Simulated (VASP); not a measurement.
Wanted: the native input for a VASP 6.6.1 run.

| Item | Value |
| --- | --- |
| Task | single point |
| Functional | PBEsol |
| Potentials or basis | VASP PAW PBE potentials, release 64 (Hf_pv) |
| Cutoff | 500 eV |
| k mesh | 5 × 5 × 7 |
| Occupations | methfessel-paxton, width 0.1 eV |
| Spin | no spin polarisation |
| Dipole correction | no |
| Further INCAR settings | ALGO = Normal; EDIFF = 1e-06; NBANDS = 22 |

The structure of Hf lies in POSCAR:

```
Hf
1.0
    4.9623295400      0.0000000000      0.0000000000
   -2.4811647700      4.2975034500      0.0000000000
    0.0000000000      0.0000000000      3.0862322500
Hf
3
Direct
    0.6666666700      0.3333333300      0.5000000000
    0.3333333300      0.6666666700      0.5000000000
    0.0000000000      0.0000000000      0.0000000000
```

This isn't the form of Hf at room conditions, which is hcp.

The input as run:

INCAR

```
SYSTEM = Hf
ALGO = Normal
EDIFF = 1E-6
ENCUT = 500
GGA = PS
GGA_COMPAT = .FALSE.
ISIF = 2
ISMEAR = 1
LASPH = .TRUE.
LCHARG = .FALSE.
LREAL = .FALSE.
LWAVE = .FALSE.
NBANDS = 22
NELM = 120
PREC = Accurate
SIGMA = 0.1
```

KPOINTS

```
k-points
0
G
  5 5 7
  0 0 0
```

Potentials or basis: VASP PAW PBE potentials, release 64 (Hf_pv).

Run with:

```console
$ cat potpaw_PBE.64/Hf_pv/POTCAR > POTCAR
$ mpirun -np 1 vasp_std > vasp.out
```

It gave:

```yaml
Pressure: -3.5 GPa
Band_gap_on_the_k_mesh: zero (bands 15 and 16 overlap by 0.71 eV)
```

Caveat: the cell stands under tension; the PAW data sets were made with another functional, which shifts forces and pressure a little; spin-orbit coupling is left out, which moves the levels of the heavy elements.

Run time: 28 s on 1 thread of Intel(R) Xeon(R) Processor (Emerald Rapids), on a shared host, peak memory 0.18 GiB.
